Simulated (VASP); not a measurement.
# AlH6C16Cl3 in VASP: a series of runs, part 3 of 3

VASP 6.6.1. Earlier steps stand in the parts before.

## (4) Single point, r2SCAN

Input file POSCAR:

```
AlH6C16Cl3
1.0
    5.0487420000      0.0000000000      0.0000000000
    2.5243710000      4.3723390000      0.0000000000
    0.0000000000      0.0000000000     16.7764260000
H C Al Cl
6 16 1 3
Direct
    0.1666667848      0.1666666285      0.0596075112
    0.6666667848      0.1666666285      0.0596075112
    0.1666666285      0.6666667429      0.0596075112
    0.6666666285      0.6666667429      0.0596075112
    0.0060059091      0.4881401008      0.3443207153
    0.5072055660      0.4857162265      0.3446040891
    0.1666667848      0.1666666285      0.1251757079
    0.6666667848      0.1666666285      0.1251757079
    0.1666666285      0.6666667429      0.1251757079
    0.6666666285      0.6666667429      0.1251757079
   -0.1666666285      0.3333332571      0.1558904739
    0.3333333715      0.3333332571      0.1558904739
   -0.1666667848      0.8333333715      0.1558904739
    0.3333332152      0.8333333715      0.1558904739
   -0.1628108829      0.3256051281      0.2491620086
    0.3373479614      0.3253361645      0.2491572400
   -0.1647689681      0.8288801486      0.2524373189
    0.3358295242      0.8290763822      0.2530804833
    0.0040004162     -0.0081299735      0.2693102810
    0.5037812678     -0.0074294331      0.2705951792
    0.0048213708      0.4907995469      0.2791859243
    0.5046437824      0.4903370942      0.2794425344
    0.9517124215      0.1928022964      0.5658143159
    1.0410960807      0.0048964639      0.4520891398
    0.7108387688      0.6713777225      0.5653061623
    1.0446162525      0.0054643521      0.6794867393
```

Input file INCAR.step1:

```
PREC = Accurate
ENCUT = 580
ISMEAR = 0
SIGMA = 0.05
LREAL = F
LASPH = T
NELM = 120
NBANDS = 66
GGA = PE
ALGO = Normal
EDIFF = 1E-5
LWAVE = T
LCHARG = F
GGA_COMPAT = F
NELMDL = -8
```

Input file INCAR.step2:

```
PREC = Accurate
ENCUT = 580
EDIFF = 1E-6
ISMEAR = 0
SIGMA = 0.05
LREAL = F
LASPH = T
NELM = 120
ALGO = Normal
ISIF = 2
LWAVE = F
LCHARG = F
METAGGA = R2SCAN
LMIXTAU = T
NBANDS = 66
ISTART = 1
GGA_COMPAT = F
```

Input file KPOINTS:

```
regular mesh
0
Gamma
  3 3 1
```

Potentials or basis: VASP PAW PBE potentials, release 64 (H, C, Al, Cl).

Run with:

```
$ cat potpaw_PBE.64/H/POTCAR potpaw_PBE.64/C/POTCAR potpaw_PBE.64/Al/POTCAR potpaw_PBE.64/Cl/POTCAR > POTCAR
$ cp INCAR.step1 INCAR
$ mpirun -np 1 vasp_std > vasp.out
$ cp INCAR.step2 INCAR
$ mpirun -np 1 vasp_std > vasp.out
```

OUTCAR:

```text
PREC = Accurate
   ENCUT = 580
   EDIFF = 1E-6
   ISMEAR = 0
   LREAL = F
   LASPH = T
   NELM = 120
   ISIF = 2
   METAGGA = R2SCAN
   ISTART = 1

 ion  position               nearest neighbor table
   1  0.167  0.167  0.060-   7 1.10
   2  0.667  0.167  0.060-   8 1.10
   3  0.167  0.667  0.060-   9 1.10
   4  0.667  0.667  0.060-  10 1.10
   5  0.006  0.488  0.344-  21 1.09
   6  0.507  0.486  0.345-  22 1.09
   7  0.167  0.167  0.125-   1 1.10  12 1.55  14 1.55  11 1.55
   8  0.667  0.167  0.125-   2 1.10  11 1.55  13 1.55  12 1.55
   9  0.167  0.667  0.125-   3 1.10  14 1.55  13 1.55  12 1.55
  10  0.667  0.667  0.125-   4 1.10  13 1.55  14 1.55  11 1.55
  11  0.833  0.333  0.156-   8 1.55   7 1.55  10 1.55  15 1.57
  12  0.333  0.333  0.156-   7 1.55   8 1.55   9 1.55  16 1.57
  13  0.833  0.833  0.156-  10 1.55   8 1.55   9 1.55  17 1.62
  14  0.333  0.833  0.156-   9 1.55   7 1.55  10 1.55  18 1.63
  15  0.837  0.326  0.249-  19 1.50  21 1.54  22 1.54  11 1.57
  16  0.337  0.325  0.249-  20 1.50  21 1.54  22 1.54  12 1.57
  17  0.835  0.829  0.252-  19 1.48  20 1.48  21 1.54  13 1.62
  18  0.336  0.829  0.253-  19 1.48  20 1.48  22 1.55  14 1.63
  19  0.004  0.992  0.269-  18 1.48  17 1.48  15 1.50
  20  0.504  0.993  0.271-  18 1.48  17 1.48  16 1.50
  21  0.005  0.491  0.279-   5 1.09  16 1.54  15 1.54  17 1.54
  22  0.505  0.490  0.279-   6 1.09  16 1.54  15 1.54  18 1.55
  23  0.952  0.193  0.566-  26 2.08  24 2.08  25 2.09
  24  0.041  0.005  0.452-  23 2.08
  25  0.711  0.671  0.565-  23 2.09
  26  0.045  0.005  0.679-  23 2.08

  LATTYP: Found a hexagonal cell.
 ALAT       =     5.0487421480
 C/A-ratio  =     3.3228922192

  Lattice vectors:

 A1 = (  -2.5243710000,  -4.3723390000,   0.0000000000)
 A2 = (   5.0487420000,   0.0000000000,   0.0000000000)
 A3 = (   0.0000000000,   0.0000000000,  16.7764260000)

Analysis of symmetry for initial positions (statically):
=====================================================================
 Subroutine PRICEL returns:
 Original cell was already a primitive cell.

 Routine SETGRP: Setting up the symmetry group for a
 hexagonal supercell.

 Subroutine GETGRP returns: Found  1 space group operations
 (whereof  1 operations were pure point group operations)
 out of a pool of 24 trial point group operations.

The static configuration has the point symmetry C_1 .

Analysis of symmetry for dynamics (positions and initial velocities):
=====================================================================
 Subroutine PRICEL returns:
 Original cell was already a primitive cell.

 Routine SETGRP: Setting up the symmetry group for a
 hexagonal supercell.

 Subroutine GETGRP returns: Found  1 space group operations
 (whereof  1 operations were pure point group operations)
 out of a pool of 24 trial point group operations.

The dynamic configuration has the point symmetry C_1 .

 Subroutine INISYM returns: Found  1 space group operations
 (whereof  1 operations are pure point group operations),
 and found     1 'primitive' translations

----------------------------------------------------------------------------------------

                                     Primitive cell

  volume of cell :     370.3364

[... 93 lines left out ...]
  0.000000  0.000000  0.000000      1.000000
  0.333333  0.000000  0.000000      2.000000
  0.333333  0.333333  0.000000      2.000000
  0.000000  0.333333  0.000000      2.000000
 -0.333333  0.333333  0.000000      2.000000
   k-points           NKPTS =      5   k-points in BZ     NKDIM =      5   number of bands    NBANDS=     66
   number of dos      NEDOS =    301   number of ions     NIONS =     26
   total plane-waves  NPLWV = 224000
   dimension x,y,z NGX =    40 NGY =   40 NGZ =  140
   dimension x,y,z NGXF=    80 NGYF=   80 NGZF=  280
   ions per type =               6  16   1   3
   NGX,Y,Z   is equivalent  to a cutoff of  13.17, 13.17, 13.87 a.u.
   NGXF,Y,Z  is equivalent  to a cutoff of  26.34, 26.34, 27.75 a.u.
 SYSTEM =  unknown system
   PREC   = accura    normal or accurate (medium, high low for compatibility)
   ISTART =      1    job   : 0-new  1-cont  2-samecut
   ICHARG =      0    charge: 1-file 2-atom 10-const
   ISPIN  =      1    spin polarized calculation?
   LNONCOLLINEAR =      F non collinear calculations
   LSORBIT =      F    spin-orbit coupling
   LASPH  =      T    aspherical Exc in radial PAW
   ENCUT  =  580.0 eV  42.63 Ry    6.53 a.u.   9.91  9.91 32.94*2*pi/ulx,y,z
   NELM   =    120;   NELMIN=  2; NELMDL=  0     # of ELM steps
   EDIFF  = 0.1E-05   stopping-criterion for ELM
   LREAL  =      F    real-space projection
   EDIFFG = 0.1E-04   stopping-criterion for IOM
   NSW    =      0    number of steps for IOM
   IBRION =     -1    ionic relax: 0-MD 1-quasi-New 2-CG
   NFREE  =      0    steps in history (QN), initial steepest desc. (CG)
   ISIF   =      2    stress and relaxation
   ISYM   =      2    0-nonsym 1-usesym 2-fastsym
   POTIM  = 0.5000    time-step for ionic-motion
   TEBEG  =    0.0;   TEEND  =   0.0 temperature during run
   PSTRESS=    0.0 pullay stress
   NELECT =      94.0000    total number of electrons
   NUPDOWN=      -1.0000    fix difference up-down
   EMIN   =  10.00;   EMAX   =-10.00  energy-range for DOS
   EFERMI =   0.00;   METHOD = LEGACY
   ISMEAR =     0;   SIGMA  =   0.05  broadening in eV -4-tet -1-fermi 0-gaus
   EFERMI_NEDOS =   21; number of points for ismear=-14 and -15
   IALGO  =     38    algorithm
   IMIX   =      4    mixing-type and parameters
     AMIX     =   0.40;   BMIX     =  1.00
     AMIX_MAG =   1.60;   BMIX_MAG =  1.00
  volume/ion in A,a.u.               =      14.24        96.12
  Fermi-wavevector in a.u.,A,eV,Ry     =   1.036538  1.958773 14.618254  1.074411
  Thomas-Fermi vector in A             =   2.170934
   LORBIT       =      0    0 simple, 1 ext, 2 COOP (PROOUT), +10 PAW based schemes
   METAGGA = R2SCAN    functional components
   LHFCALC =     F    Hartree Fock is set to
   AEXX    =    0.0000 exact exchange contribution
   IVDW    =     0    specifies the selected vdW correction
   LEPSILON=     F    determine dielectric tensor
   LRPA    =     F    only Hartree local field effects (RPA)
 non-spin polarized calculation
 Gauss-broadening in eV      SIGMA  =   0.05
  energy-cutoff  :      580.00
  volume of cell :      370.34
 maximum number of plane-waves:     11778
   NGX = 19   NGY = 19   NGZ = 65

 number of electron      94.0000003 magnetization

 Free energy of the ion-electron system (eV)
  ---------------------------------------------------
  ext. energy  EPLUGINS =         0.00000000
  ---------------------------------------------------
  free energy    TOTEN  =      -206.46191723 eV

  energy without entropy =     -206.45334776  energy(sigma->0) =     -206.45763249

 E-fermi :   2.3146     XC(G=0):  -7.3608

 val. band max:        2.2997641769   @ k =  -0.3333   0.3333   0.0000
 cond. band min:       2.5614165023   @ k =   0.3333   0.3333   0.0000
 fundamental gap:      0.2616523254
 Fermi energy:         2.3145984194

 k-point     1 :       0.0000    0.0000    0.0000
  band No.  band energies     occupation
      1     -19.9210      2.00000
      2     -17.0920      2.00000
      3     -16.4154      2.00000
      4     -15.7549      2.00000
      5     -15.5767      2.00000
      6     -14.5508      2.00000
[... 299 lines left out ...]
     58       7.9098      0.00000
     59       8.1510      0.00000
 [bands above 59 left out]

------------------------ aborting loop because EDIFF is reached ----------------------------------------

  FORCE on cell =-STRESS in cart. coord.  units (eV):
  Direction    XX          YY          ZZ          XY          YZ          ZX
  --------------------------------------------------------------------------------------
  -------------------------------------------------------------------------------------
  Total        0.8605207     -1.7802166     -3.3726121      0.0348470     -0.0054647     -0.0397523
  in kB        3.7228495     -7.7017066    -14.5908479      0.1507577     -0.0236419     -0.1719795
  external PRESSURE =      -6.1899017 kB  Pullay stress =       0.0000000 kB

 VOLUME and BASIS-vectors are now :
 -----------------------------------------------------------------------------
  energy-cutoff  :      580.00
  volume of cell :      370.34
      direct lattice vectors                 reciprocal lattice vectors
     5.048742000  0.000000000  0.000000000     0.198069143 -0.114355268  0.000000000
     2.524371000  4.372339000  0.000000000     0.000000000  0.228710537  0.000000000
     0.000000000  0.000000000 16.776426000     0.000000000  0.000000000  0.059607452

 POSITION                                       TOTAL-FORCE (eV/Angst)
 -----------------------------------------------------------------------------------
      1.26219      0.72872      1.00000        -0.002573     -0.039033      0.050204
      3.78656      0.72872      1.00000         0.002731     -0.032991      0.042234
      2.52437      2.91489      1.00000         0.011246      0.046866      0.009647
      5.04874      2.91489      1.00000        -0.011962      0.044563      0.021087
      1.26257      2.13431      5.77647        -0.000346      0.000028      0.068227
      3.78688      2.12372      5.78123         0.002299      0.000492      0.056848
[... 18 lines left out ...]
      5.28365      2.93549      9.48382        -0.005812     -0.064818     -0.004844
      0.23905      0.02389     11.39936        -0.005117      0.015005     -0.045823
 -----------------------------------------------------------------------------------
    total drift:                               -0.000658      0.000853     -0.000812

  FREE ENERGIE OF THE ION-ELECTRON SYSTEM (eV)
  ---------------------------------------------------
  free  energy   TOTEN  =      -206.4619172256 eV

  energy  without entropy=     -206.4533477619  energy(sigma->0) =     -206.45763249
```

Wall time 32 min (1 thread of Intel Xeon 8259CL, shared host); peak memory 0.62 GiB.

What came out:

| Item | Value |
| --- | --- |
| Free energy | -206.4619 eV |
| Largest force | 1.661 eV/Å |
| Band gap on the k mesh | zero (filled and empty bands touch) |

Forces on the atoms (eV/Å):
```
H   -0.003 -0.039  0.050
H    0.003 -0.033  0.042
H    0.011  0.047  0.010
H   -0.012  0.045  0.021
H    0.000  0.000  0.068
H    0.002  0.000  0.057
C    0.010  0.018  1.344
C   -0.010  0.011  1.304
C   -0.015 -0.056  1.281
C    0.015 -0.043  1.334
C   -0.015  0.120 -1.128
C    0.018  0.119 -1.072
C    0.018 -0.128 -1.656
C   -0.021 -0.070 -1.601
C    0.014  0.030 -0.007
C   -0.011  0.020 -0.002
C   -0.010 -0.032  0.011
C    0.005 -0.027 -0.015
C    0.005  0.006  0.001
C    0.001  0.012  0.028
C    0.006  0.003 -0.020
C   -0.004  0.000 -0.049
Al   0.002  0.025  0.000
Cl   0.001  0.022  0.050
Cl  -0.006 -0.065 -0.005
Cl  -0.005  0.015 -0.046
```

Caveat: the k points lie up to 0.48 Å⁻¹ apart; there is no dipole correction, which matters where the two faces differ; the PAW data sets were made with another functional, which shifts forces and pressure a little.

## (5) Single point, r2SCAN

Input file POSCAR:

```
AlH6C16Cl3
1.0
    5.0487420000      0.0000000000      0.0000000000
    2.5243710000      4.3723390000      0.0000000000
    0.0000000000      0.0000000000     16.7764260000
H C Al Cl
6 16 1 3
Direct
    0.1666667848      0.1666666285      0.0596075112
    0.6666667848      0.1666666285      0.0596075112
    0.1666666285      0.6666667429      0.0596075112
    0.6666666285      0.6666667429      0.0596075112
    0.0057367803      0.4889806120      0.3442776191
    0.5078956447      0.4849591946      0.3445474024
    0.1666667848      0.1666666285      0.1251757079
    0.6666667848      0.1666666285      0.1251757079
    0.1666666285      0.6666667429      0.1251757079
    0.6666666285      0.6666667429      0.1251757079
   -0.1666666285      0.3333332571      0.1558904739
    0.3333333715      0.3333332571      0.1558904739
   -0.1666667848      0.8333333715      0.1558904739
    0.3333332152      0.8333333715      0.1558904739
   -0.1626343308      0.3257178824      0.2491090176
    0.3372801339      0.3254912302      0.2491258269
   -0.1646100680      0.8288927277      0.2522967049
    0.3358209316      0.8291573458      0.2531780011
    0.0040181414     -0.0079392289      0.2693890820
    0.5038589896     -0.0073951265      0.2703920370
    0.0047601652      0.4911144813      0.2791508752
    0.5049095072      0.4901934640      0.2793909740
    1.0282554604      0.1886951126      0.5671775383
    1.1145651626      0.0010779128      0.4536521068
    0.7852914285      0.6668263829      0.5667083680
    1.1192694668      0.0004338639      0.6806885447
```

Input file INCAR.step1:

```
PREC     = Accurate       # precision mode
ENCUT    = 580            # plane-wave cutoff, eV
ISMEAR   = 0              # smearing method
SIGMA    = 0.05           # smearing width, eV
LREAL    = F              # projectors in reciprocal space
LASPH    = T              # aspherical terms in the spheres
NELM     = 120            # most SCF steps
NBANDS   = 66             # bands
GGA      = PE             # functional
ALGO     = Normal         # electronic algorithm
EDIFF    = 1E-5           # SCF threshold, eV
LWAVE    = T              # write WAVECAR
LCHARG   = F              # write CHGCAR
GGA_COMPAT= F            
NELMDL   = -8
```

Input file INCAR.step2:

```
PREC     = Accurate       # precision mode
ENCUT    = 580            # plane-wave cutoff, eV
EDIFF    = 1E-6           # SCF threshold, eV
ISMEAR   = 0              # smearing method
SIGMA    = 0.05           # smearing width, eV
LREAL    = F              # projectors in reciprocal space
LASPH    = T              # aspherical terms in the spheres
NELM     = 120            # most SCF steps
ALGO     = Normal         # electronic algorithm
ISIF     = 2              # what is computed and relaxed
LWAVE    = F              # write WAVECAR
LCHARG   = T              # write CHGCAR
METAGGA  = R2SCAN         # meta-GGA
LMIXTAU  = T            
LELF     = T              # ELF
LVHAR    = T            
NBANDS   = 66             # bands
ISTART   = 1            
GGA_COMPAT= F
```

Input file KPOINTS:

```
Automatic mesh
0
Gamma
  3 3 1
```

Run with:

```
$ cat potpaw_PBE.64/H/POTCAR potpaw_PBE.64/C/POTCAR potpaw_PBE.64/Al/POTCAR potpaw_PBE.64/Cl/POTCAR > POTCAR
$ cp INCAR.step1 INCAR
$ mpirun -np 1 vasp_std > vasp.out
$ cp INCAR.step2 INCAR
$ mpirun -np 1 vasp_std > vasp.out
```

Run time: 31 min. Hardware: 1 thread of Intel Xeon 8259CL, shared host; peak memory 0.63 GiB.

Results (log left out):

```
Free energy            : -206.4579 eV
Largest force          : 1.679 eV/Å
Band gap on the k mesh : zero (filled and empty bands touch)
```

Forces on the atoms (eV/Å):
```
H   -0.001 -0.041  0.053
H    0.003 -0.030  0.040
H    0.019  0.048  0.012
H   -0.019  0.046  0.020
H    0.000  0.001  0.064
H    0.000 -0.002  0.063
C    0.008  0.022  1.345
C   -0.007  0.008  1.296
C   -0.028 -0.055  1.283
C    0.028 -0.045  1.320
C   -0.007  0.129 -1.135
C    0.021  0.126 -1.089
C    0.014 -0.148 -1.673
C   -0.013 -0.046 -1.596
C    0.001  0.013 -0.001
C   -0.001  0.013 -0.002
C   -0.001 -0.017 -0.010
C    0.001 -0.017  0.002
C    0.000 -0.001  0.032
C    0.000  0.000  0.035
C    0.000  0.000 -0.029
C    0.000  0.003 -0.031
Al  -0.004  0.015 -0.003
Cl  -0.004  0.013  0.045
Cl  -0.003 -0.048  0.001
Cl  -0.004  0.013 -0.043
```

Levels at points of the mesh, in eV from the Fermi level:
```
           k point  band 44  band 45  band 46  band 47  band 48  band 49  band 50  band 51
(0.00, 0.00, 0.00)    -2.97    -1.62    -1.62    -0.45    -0.01     0.67     1.73     2.44
```

Caveat: the k points lie up to 0.48 Å⁻¹ apart; there is no dipole correction, which matters where the two faces differ; the PAW data sets were made with another functional, which shifts forces and pressure a little.

## (6) Summary

| cell | gap on the mesh (eV) | largest force (eV/Å) |
| --- | --- | --- |
| as given, atomic positions A | none | 1.66 |
| as given, atomic positions B | none | 1.66 |
| as given, atomic positions C | none | 1.68 |

Alike in all rows: task single point; level r2SCAN; potentials or basis VASP PAW PBE potentials, release 64 (H, C, Al, Cl); no spin polarisation; k mesh 3 × 3 × 1; cutoff (eV) 580; smearing gaussian 0.05 eV.

Caveats: all runs use coarse meshes; there is no dipole correction, which matters where the two faces differ; the PAW data sets were made with another functional, which shifts forces and pressure a little.

Total energies depend on the potentials used, so only differences within one code and one set of settings carry meaning.

The gap in the log of VASP goes by the Fermi energy; the results here count the filled bands.